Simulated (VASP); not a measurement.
# As: elastic constants with PBE

The system is As.

```
As
1.0
     1.88080    1.08588    3.51406
    -1.88080    1.08588    3.51406
     0.00000   -2.17176    3.51406
As
2
Direct
  0.22600 0.22600 0.22600
  0.77400 0.77400 0.77400
```

```yaml
Program: VASP 6.6.1
Task: elastic constants
Functional: PBE
Potentials_or_basis: VASP PAW PBE potentials, release 64 (As)
Cutoff: 600 eV
k_mesh: 7 × 7 × 7
Occupations: fermi-dirac, width 0.05 eV
Spin: no spin polarisation
Dipole_correction: no
Ions_in_elastic_constants: relaxed
Further_INCAR_settings: ALGO = Normal; EDIFF = 1e-08; NBANDS = 12; IBRION = 6; POTIM = 0.015; NSW = 1; ISIF = 3
```

| Property | Result |
| --- | --- |
| Voigt bulk modulus | 67 GPa |
| Highest phonon frequency at Γ | 261 cm⁻¹ |

Phonon frequencies in cm⁻¹ (negative: imaginary):
```tsv
q point	frequencies
(0.000, 0.000, 0.000)	0 0 0 201 201 261
```

Elastic tensor in Voigt notation (GPa, in the Cartesian axes of the cell as first typed):
```
131  67  42 -19   0   0
 67 131  42  19   0   0
 42  42  38   0   0   0
-19  19   0  36   0   0
  0   0   0   0  36 -19
  0   0   0   0 -19  32
```

Clamped-ion elastic tensor (GPa):
```
153  73  63 -35   0   0
 73 153  63  35   0   0
 63  63  71   0   0   0
-35  35   0  73   0   0
  0   0   0   0  73 -35
  0   0   0   0 -35  40
```

Wall time 5 min on 1 thread of Intel(R) Xeon(R) 6975P-C (Granite Rapids), on a shared host, peak memory 0.35 GiB.

On the elastic constants: the pressures along x, y and z are 4.3, 4.3 and 3.3 GPa, from OUTCAR's first "in kB" line. VASP's IBRION = 6 tables leave the pressure out of the nine constants of the upper-left block (C11, C12, …, C33). This is a convention, and it matters only for a stressed cell: the moduli and the test of stability need the slopes of stress against strain, which include it. So each of those nine had the mean of the pressures along its two axes added, and the others, such as C44, are unchanged. For a stress that isn't hydrostatic this is approximate, and the constants may still be off by about 1 GPa. That makes C11 131 GPa in place of 127, and the Voigt bulk modulus 67 GPa in place of 63.

Caveat: the cell is under stress, which shifts elastic constants.
